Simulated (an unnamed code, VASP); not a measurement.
# One calculation of TiO2, two programs

POSCAR

```
TiO2
1.0
    2.5509578384     -2.6712510909     -0.0201684190
    2.5509578384      2.6712510909     -0.0201684190
   -2.5167510112      0.0000000000      4.8120473783
Ti O
2 4
Direct
    0.1249747467      0.8750252533      0.2500000000
    0.8750252533      0.1249747467      0.7500000000
    0.3322819419      0.0822483592      0.6645446501
    0.6677180581      0.9177516408      0.3354553499
    0.9177516408      0.6677180581      0.8354553499
    0.0822483592      0.3322819419      0.1645446501
```

The input INCAR.step1:

```
PREC = Accurate ; ENCUT = 520
ISMEAR = 0 ; SIGMA = 0.05
LREAL = F ; LASPH = T
NELM = 100 ; NBANDS = 33
GGA = PE ; ALGO = Normal
EDIFF = 1E-4 ; LWAVE = T
LCHARG = F
```

Contents of INCAR.step2:

```
PREC = Accurate ; ENCUT = 520
EDIFF = 1E-6 ; ISMEAR = 0
SIGMA = 0.05 ; LREAL = F
LASPH = T ; NELM = 100
ALGO = Normal ; ISIF = 2
LWAVE = F ; LCHARG = F
METAGGA = R2SCAN ; LMIXTAU = T
NBANDS = 33 ; ISTART = 1
```

File KPOINTS:

```
regular mesh
0
Gamma
  6 6 6
```

Input for the unnamed code:

```yaml
crystal:
  lattice:
    - [2.5509578384, -2.6712510909, -0.020168419]
    - [2.5509578384, 2.6712510909, -0.020168419]
    - [-2.5167510112, 0.0, 4.8120473783]
  atoms:
    - { symbol: Ti, position: [0.1249747467, 0.8750252533, 0.25] }
    - { symbol: Ti, position: [0.8750252533, 0.1249747467, 0.75] }
    - { symbol: O, position: [0.3322819419, 0.0822483592, 0.6645446501] }
    - { symbol: O, position: [0.6677180581, 0.9177516408, 0.3354553499] }
    - { symbol: O, position: [0.9177516408, 0.6677180581, 0.8354553499] }
    - { symbol: O, position: [0.0822483592, 0.3322819419, 0.1645446501] }
basis:
  ecutwfc: 500
kpoints:
  mp_grid: { grid: [6, 6, 6] }
hamiltonian:
  xc: r2scan
scf:
  occupations: { method: gaussian, width: 0.05 }
output:
  forces: true
  stress: true
  eigenvalues: true
  write_density: true
  write_potential: true
  elf: true
  volumetric_format: npy
```

Change from the starting cell: strain -0.0450 x Voigt [1, 0, 0, 0, 0, 0], atoms carried along.

Alike in both runs: task single point; functional r2SCAN; k mesh 6 × 6 × 6; occupations gaussian, width 0.05 eV; no spin polarisation.

|  | VASP | unnamed code |
| --- | --- | --- |
| version | VASP 6.6.1 | unnamed code |
| potentials or method | VASP PAW PBE potentials, release 64 (Ti_sv, O) | scalar-relativistic, plane waves, PAW |
| plane-wave cutoff (eV) | 520 | 500 |
| valence electrons in the cell | 48 | 48 |

```tsv
	VASP	unnamed code	unnamed code less VASP
gap on the k mesh at the Fermi level (eV)	2.72	2.70	-0.019
least direct gap on the mesh (eV)	2.98	2.96	-0.024
pressure (GPa)	12.8	11.4	-1.41
traceless stress, the component that is largest in VASP (GPa)	5.09	5.02	-0.076
rms of the force components (eV/Å)	0.030	0.039	+0.0083
```

VASP's potentials were made for PBE, not for r2SCAN. Atom by atom the forces differ by 0.008 eV/Å (rms over components). The functional is the same, so the differences come from potentials, cutoffs and numerics.

Time and hardware:

- unnamed code: 45 s of wall time on 1 thread of an Intel Xeon at 2.5 GHz (Skylake/Cascade Lake), started by `dft run input.yaml --threads 1 --pin off --max-ram 2560MiB --backend cpu --events-out ev --progress --plain --runs-dir out`.

Each time is that of a single run on a shared host, so it is rough. A run may also have computed things that aren't shown. The unnamed code was a development build. These times show the scale of the cost.
